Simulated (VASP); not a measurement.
# ZnO (P4_2/mnm) in VASP: a series of runs

ZnO is run at these levels: PBE, PBE+D4; tasks: relaxation of cell and atoms.

All numbers are computed with VASP 6.6.1; they aren't measurements. Logs are shortened: lines on timing, memory, paths and dates and some standing lists are left out, and cuts for length are marked.

## (1) The cell of the first run

Symmetry: P4_2/mnm, No. 136, tetragonal system. Conventional cell: a = 5.518 Å, b = 5.518 Å, c = 3.259 Å, α = 90.00°, β = 90.00°, γ = 90.00°. Within 2.6 Å of Zn (site symmetry m2m) lie 4 O at 1.94 to 2.01 Å. O (site symmetry m2m) has 4 Zn at 1.94 to 2.01 Å within 2.6 Å.

## (2) Relaxation of cell and atoms, PBE

Input file INCAR:

```
SYSTEM = ZnO
  ALGO = Normal
  EDIFF = 1E-6
  EDIFFG = -0.005
  ENCUT = 600
  GGA = PE
  IBRION = 2
  ISIF = 3
  ISMEAR = 0
  LASPH = .True.
  LCHARG = .False.
  LREAL = .False.
  LWAVE = .False.
  NELM = 60
  NSW = 100
  PREC = Accurate
  SIGMA = 0.02
```

Input file KPOINTS:

```
k-points
0
Gamma
  6 6 8
  0 0 0
```

Input file POSCAR:

```
ZnO
1.0
    5.5175700700      0.0000000000      0.0000000000
    0.0000000000      5.5175700700      0.0000000000
    0.0000000000      0.0000000000      3.2587787700
Zn O
4 4
Direct
    0.1819728400      0.1819728400      0.5000000000
    0.8180271600      0.8180271600      0.5000000000
    0.6819728400      0.3180271600      0.0000000000
    0.3180271600      0.6819728400      0.0000000000
    0.8172472300      0.1827527700      0.5000000000
    0.1827527700      0.8172472300      0.5000000000
    0.6827527700      0.6827527700      0.0000000000
    0.3172472300      0.3172472300      0.0000000000
```

Potentials or basis: VASP PAW PBE potentials, release 64 (Zn, O).

Command:

```console
$ cat potpaw_PBE.64/Zn/POTCAR potpaw_PBE.64/O/POTCAR > POTCAR
$ mpirun -np 1 vasp_std > vasp.out
```

OUTCAR:

```text
SYSTEM = ZnO
   EDIFF = 1E-6
   EDIFFG = -0.005
   ENCUT = 600
   GGA = PE
   IBRION = 2
   ISIF = 3
   ISMEAR = 0
   LASPH = .True.
   LREAL = .False.
   NELM = 60
   NSW = 100
   PREC = Accurate

 ion  position               nearest neighbor table
   1  0.182  0.182  0.500-   8 1.94   8 1.94   5 2.01   6 2.01   2 2.84
   2  0.818  0.818  0.500-   7 1.94   7 1.94   5 2.01   6 2.01   1 2.84
   3  0.682  0.318  0.000-   5 1.94   5 1.94   8 2.01   7 2.01   4 2.84
   4  0.318  0.682  0.000-   6 1.94   6 1.94   8 2.01   7 2.01   3 2.84
   5  0.817  0.183  0.500-   3 1.94   3 1.94   1 2.01   2 2.01
   6  0.183  0.817  0.500-   4 1.94   4 1.94   1 2.01   2 2.01
   7  0.683  0.683  0.000-   2 1.94   2 1.94   4 2.01   3 2.01
   8  0.317  0.317  0.000-   1 1.94   1 1.94   4 2.01   3 2.01

  LATTYP: Found a simple tetragonal cell.
 ALAT       =     5.5175700700
 C/A-ratio  =     0.5906184659

  Lattice vectors:

 A1 = (   5.5175700700,   0.0000000000,   0.0000000000)
 A2 = (   0.0000000000,   5.5175700700,   0.0000000000)
 A3 = (   0.0000000000,   0.0000000000,   3.2587787700)

Analysis of symmetry for initial positions (statically):
=====================================================================
 Subroutine PRICEL returns:
 Original cell was already a primitive cell.

 Routine SETGRP: Setting up the symmetry group for a
 simple tetragonal supercell.

 Subroutine GETGRP returns: Found 16 space group operations
 (whereof  8 operations were pure point group operations)
 out of a pool of 16 trial point group operations.

The static configuration has the point symmetry D_2h.
 The point group associated with its full space group is D_4h.

Analysis of symmetry for dynamics (positions and initial velocities):
=====================================================================
 Subroutine PRICEL returns:
 Original cell was already a primitive cell.

 Routine SETGRP: Setting up the symmetry group for a
 simple tetragonal supercell.

 Subroutine GETGRP returns: Found 16 space group operations
 (whereof  8 operations were pure point group operations)
 out of a pool of 16 trial point group operations.

The dynamic configuration has the point symmetry D_2h.
 The point group associated with its full space group is D_4h.

 Subroutine INISYM returns: Found 16 space group operations
 (whereof  8 operations are pure point group operations),
 and found     1 'primitive' translations

----------------------------------------------------------------------------------------

                                     Primitive cell

  volume of cell :      99.2089

  direct lattice vectors                    reciprocal lattice vectors
     5.517570070  0.000000000  0.000000000     0.181239203  0.000000000  0.000000000
     0.000000000  5.517570070  0.000000000     0.000000000  0.181239203  0.000000000
     0.000000000  0.000000000  3.258778770     0.000000000  0.000000000  0.306863420

  length of vectors
     5.517570070  5.517570070  3.258778770     0.181239203  0.181239203  0.306863420

  position of ions in fractional coordinates (direct lattice)
     0.181972840  0.181972840  0.500000000
     0.818027160  0.818027160  0.500000000
     0.681972840  0.318027160  0.000000000
     0.318027160  0.681972840  0.000000000
     0.817247230  0.182752770  0.500000000
     0.182752770  0.817247230  0.500000000
     0.682752770  0.682752770  0.000000000
     0.317247230  0.317247230  0.000000000

  ion indices of the primitive-cell ions
   primitive index   ion index
                 1           1
                 2           2
                 3           3
                 4           4
                 5           5
                 6           6
                 7           7
                 8           8

----------------------------------------------------------------------------------------

 KPOINTS: k-points

Automatic generation of k-mesh.
 Grid dimensions read from file:
 generate k-points for:    6    6    8

 Generating k-lattice:

  Cartesian coordinates                     Fractional coordinates (reciprocal lattice)
     0.030206534  0.000000000  0.000000000     0.166666667  0.000000000  0.000000000
     0.000000000  0.030206534  0.000000000     0.000000000  0.166666667  0.000000000
     0.000000000  0.000000000  0.038357928     0.000000000  0.000000000  0.125000000

  Length of vectors
     0.030206534  0.030206534  0.038357928

  Shift w.r.t. Gamma in fractional coordinates (k-lattice)
     0.000000000  0.000000000  0.000000000

 Subroutine IBZKPT returns following result:
 ===========================================

 Found     50 irreducible k-points:

 Following reciprocal coordinates:
            Coordinates               Weight
  0.000000  0.000000  0.000000      1.000000
  0.166667  0.000000  0.000000      4.000000
  0.333333  0.000000  0.000000      4.000000
  0.500000  0.000000  0.000000      2.000000
  0.166667  0.166667  0.000000      4.000000
  0.333333  0.166667  0.000000      8.000000
[... 16 lines left out ...]
  0.333333  0.000000  0.250000      8.000000
  0.500000  0.000000  0.250000      4.000000
 [... further k-points ...]
   k-points           NKPTS =     50   k-points in BZ     NKDIM =     50   number of bands    NBANDS=     43
   number of dos      NEDOS =    301   number of ions     NIONS =      8
   total plane-waves  NPLWV =  64512
   dimension x,y,z NGX =    48 NGY =   48 NGZ =   28
   dimension x,y,z NGXF=    96 NGYF=   96 NGZF=   56
   ions per type =               4   4
   NGX,Y,Z   is equivalent  to a cutoff of  14.46, 14.46, 14.28 a.u.
   NGXF,Y,Z  is equivalent  to a cutoff of  28.93, 28.93, 28.57 a.u.
 SYSTEM =  ZnO
   PREC   = accura    normal or accurate (medium, high low for compatibility)
   ISTART =      0    job   : 0-new  1-cont  2-samecut
   ICHARG =      2    charge: 1-file 2-atom 10-const
   ISPIN  =      1    spin polarized calculation?
   LNONCOLLINEAR =      F non collinear calculations
   LSORBIT =      F    spin-orbit coupling
   LASPH  =      T    aspherical Exc in radial PAW
   ENCUT  =  600.0 eV  44.10 Ry    6.64 a.u.  11.02 11.02  6.51*2*pi/ulx,y,z
   NELM   =     60;   NELMIN=  2; NELMDL= -5     # of ELM steps
   EDIFF  = 0.1E-05   stopping-criterion for ELM
   LREAL  =      F    real-space projection
   EDIFFG = -.5E-02   stopping-criterion for IOM
   NSW    =    100    number of steps for IOM
   IBRION =      2    ionic relax: 0-MD 1-quasi-New 2-CG
   NFREE  =      1    steps in history (QN), initial steepest desc. (CG)
   ISIF   =      3    stress and relaxation
   ISYM   =      2    0-nonsym 1-usesym 2-fastsym
   POTIM  = 0.5000    time-step for ionic-motion
   TEBEG  =    0.0;   TEEND  =   0.0 temperature during run
   PSTRESS=    0.0 pullay stress
   NELECT =      72.0000    total number of electrons
   NUPDOWN=      -1.0000    fix difference up-down
   EMIN   =  10.00;   EMAX   =-10.00  energy-range for DOS
   EFERMI =   0.00;   METHOD = LEGACY
   ISMEAR =     0;   SIGMA  =   0.02  broadening in eV -4-tet -1-fermi 0-gaus
   EFERMI_NEDOS =   21; number of points for ismear=-14 and -15
   IALGO  =     38    algorithm
   IMIX   =      4    mixing-type and parameters
     AMIX     =   0.40;   BMIX     =  1.00
     AMIX_MAG =   1.60;   BMIX_MAG =  1.00
  volume/ion in A,a.u.               =      12.40        83.69
  Fermi-wavevector in a.u.,A,eV,Ry     =   1.471190  2.780146 29.448455  2.164400
  Thomas-Fermi vector in A             =   2.586356
   LORBIT       =      0    0 simple, 1 ext, 2 COOP (PROOUT), +10 PAW based schemes
   GGA     = PE    functional components
   LHFCALC =     F    Hartree Fock is set to
   AEXX    =    0.0000 exact exchange contribution
   IVDW    =     0    specifies the selected vdW correction
   LEPSILON=     F    determine dielectric tensor
   LRPA    =     F    only Hartree local field effects (RPA)
 conjugate gradient relaxation of ions
 non-spin polarized calculation
 Gauss-broadening in eV      SIGMA  =   0.02
  energy-cutoff  :      600.00
  volume of cell :       99.21
 maximum number of plane-waves:      3344
 NGX is ok and might be reduce to    48

--------------------------------------- Ionic step        1  -------------------------------------------

 number of electron      72.0000031 magnetization

 Free energy of the ion-electron system (eV)
  ---------------------------------------------------
  ext. energy  EPLUGINS =         0.00000000
  ---------------------------------------------------
  free energy    TOTEN  =       -35.46036945 eV

  energy without entropy =      -35.46036945  energy(sigma->0) =      -35.46036945

------------------------ aborting loop because EDIFF is reached ----------------------------------------

  FORCE on cell =-STRESS in cart. coord.  units (eV):
  Direction    XX          YY          ZZ          XY          YZ          ZX
  --------------------------------------------------------------------------------------
  -------------------------------------------------------------------------------------
  Total        3.5495571      3.5495571      3.8068422      0.0000000      0.0000000      0.0000000
  in kB       57.3236926     57.3236926     61.4787273      0.0000000      0.0000000      0.0000000
  external PRESSURE =      58.7087042 kB  Pullay stress =       0.0000000 kB
[... 107 lines left out ...]
  FREE ENERGIE OF THE ION-ELECTRON SYSTEM (eV)
  ---------------------------------------------------
  free  energy   TOTEN  =       -35.5374348211 eV

  energy  without entropy=      -35.5374348211  energy(sigma->0) =      -35.53743482

[... ionic steps 4 to 11 ...]

--------------------------------------- Ionic step       12  -------------------------------------------

 number of electron      71.9999983 magnetization

------------------------ aborting loop because EDIFF is reached ----------------------------------------
[... 79 lines left out ...]
--------------------------------------- Ionic step       14  -------------------------------------------

 number of electron      71.9999983 magnetization

 Free energy of the ion-electron system (eV)
  ---------------------------------------------------
  ext. energy  EPLUGINS =         0.00000000
  ---------------------------------------------------
  free energy    TOTEN  =       -35.53956212 eV

  energy without entropy =      -35.53956212  energy(sigma->0) =      -35.53956212

 E-fermi :   0.7773     XC(G=0): -10.3828

 val. band max:        0.6216393273   @ k =   0.0000   0.0000   0.0000
 cond. band min:       1.3613798010   @ k =   0.0000   0.0000   0.0000
 fundamental gap:      0.7397404737
 Fermi energy:         0.7772557445

 k-point     1 :       0.0000    0.0000    0.0000
  band No.  band energies     occupation
      1     -17.1662      2.00000
      2     -16.5164      2.00000
      3     -16.5164      2.00000
      4     -16.4423      2.00000
      5      -5.4205      2.00000
      6      -5.2490      2.00000
[... 1093 lines left out ...]
     42       8.5320      0.00000
     43       9.4542      0.00000

 [... further k-points ...]

------------------------ aborting loop because EDIFF is reached ----------------------------------------

  FORCE on cell =-STRESS in cart. coord.  units (eV):
  Direction    XX          YY          ZZ          XY          YZ          ZX
  --------------------------------------------------------------------------------------
  -------------------------------------------------------------------------------------
  Total        0.0172419      0.0172419     -0.0050112      0.0000000      0.0000000      0.0000000
  in kB        0.2661924      0.2661924     -0.0773657      0.0000000      0.0000000      0.0000000
  external PRESSURE =       0.1516731 kB  Pullay stress =       0.0000000 kB
[... 23 lines left out ...]
  FREE ENERGIE OF THE ION-ELECTRON SYSTEM (eV)
  ---------------------------------------------------
  free  energy   TOTEN  =       -35.5395621246 eV

  energy  without entropy=      -35.5395621246  energy(sigma->0) =      -35.53956212

 reached required accuracy - stopping structural energy minimisation
```

Run time: 15 min. Hardware: 1 thread of Intel Xeon 6975P-C (Granite Rapids), shared host; peak memory 0.39 GiB.

What came out:

* Free energy: -35.5396 eV
* Relaxed volume: 12.97 Å³/atom
* Relaxed cell: a = 5.619 Å, b = 5.619 Å, c = 3.287 Å, α = 90.00°, β = 90.00°, γ = 90.00°
* Space group after relaxing (to 0.1 Å): P4_2/mnm (No. 136)
* Energy gained by relaxing: 9.9 meV/atom
* Ionic steps: 14
* Pressure after relaxing: 0.0 GPa
* Largest force after relaxing: 0.004 eV/Å
* Band gap on the k mesh: 0.74 eV

Forces in eV/Å, atoms in the order of the input:
```
Zn   0.003  0.003  0.000
Zn  -0.003 -0.003  0.000
Zn   0.003 -0.003  0.000
Zn  -0.003  0.003  0.000
O    0.000  0.000  0.000
O    0.000  0.000  0.000
O    0.000  0.000  0.000
O    0.000  0.000  0.000
```

Step by step:
```tsv
step	energy change (eV)	largest force (eV/Å)	pressure (GPa)	volume (Å³)
1	0.0000	0.0354	5.87	99.21
2	-0.0583	0.0369	-2.41	105.88
3	-0.0771	0.0225	0.06	103.58
4	-0.0770	0.0234	-0.03	103.67
5	-0.0777	0.0366	-0.08	103.71
6	-0.0781	0.0490	-0.08	103.74
7	-0.0781	0.0744	-0.06	103.81
8	-0.0783	0.0610	-0.11	103.78
9	-0.0787	0.0455	-0.02	103.75
10	-0.0791	0.0103	0.06	103.68
11	-0.0791	0.0049	0.13	103.67
12	-0.0791	0.0061	0.11	103.67
13	-0.0791	0.0081	0.16	103.67
14	-0.0792	0.0037	0.02	103.78
```

Final structure:
```cif
data_structure
_symmetry_space_group_name_H-M 'P 1'
_symmetry_Int_Tables_number 1
_cell_length_a 5.6191
_cell_length_b 5.6191
_cell_length_c 3.2868
_cell_angle_alpha 90.000
_cell_angle_beta 90.000
_cell_angle_gamma 90.000
_cell_volume 103.78
loop_
_atom_site_label
_atom_site_type_symbol
_atom_site_fract_x
_atom_site_fract_y
_atom_site_fract_z
_atom_site_occupancy
Zn1 Zn 0.18159 0.18159 0.50000 1
Zn2 Zn 0.81841 0.81841 0.50000 1
Zn3 Zn 0.68159 0.31841 0.00000 1
Zn4 Zn 0.31841 0.68159 0.00000 1
O1 O 0.81840 0.18160 0.50000 1
O2 O 0.18160 0.81840 0.50000 1
O3 O 0.68160 0.68160 0.00000 1
O4 O 0.31840 0.31840 0.00000 1
```

Levels at points of the mesh, in eV from the valence-band top:
```tsv
k point	band 33	band 34	band 35	band 36	band 37	band 38	band 39	band 40
(0.00, 0.00, 0.00)	-0.43	-0.18	-0.18	0.00	0.74	5.09	5.09	6.90
(0.50, 0.00, 0.00)	-0.48	-0.48	-0.39	-0.39	3.11	3.11	6.00	6.00
(0.50, 0.50, 0.00)	-0.80	-0.80	-0.74	-0.74	4.15	4.15	4.59	4.59
(0.00, 0.00, 0.50)	-1.68	-1.68	-1.26	-1.26	5.70	5.70	7.90	7.90
(0.50, 0.00, 0.50)	-1.46	-1.46	-0.99	-0.99	5.78	5.78	6.74	6.74
(0.50, 0.50, 0.50)	-1.29	-1.29	-1.25	-1.25	5.55	5.55	5.79	5.79
```

Caveat: semilocal functionals underestimate gaps, and a narrow one can read as zero.

(Continued in part 2 of 2.)
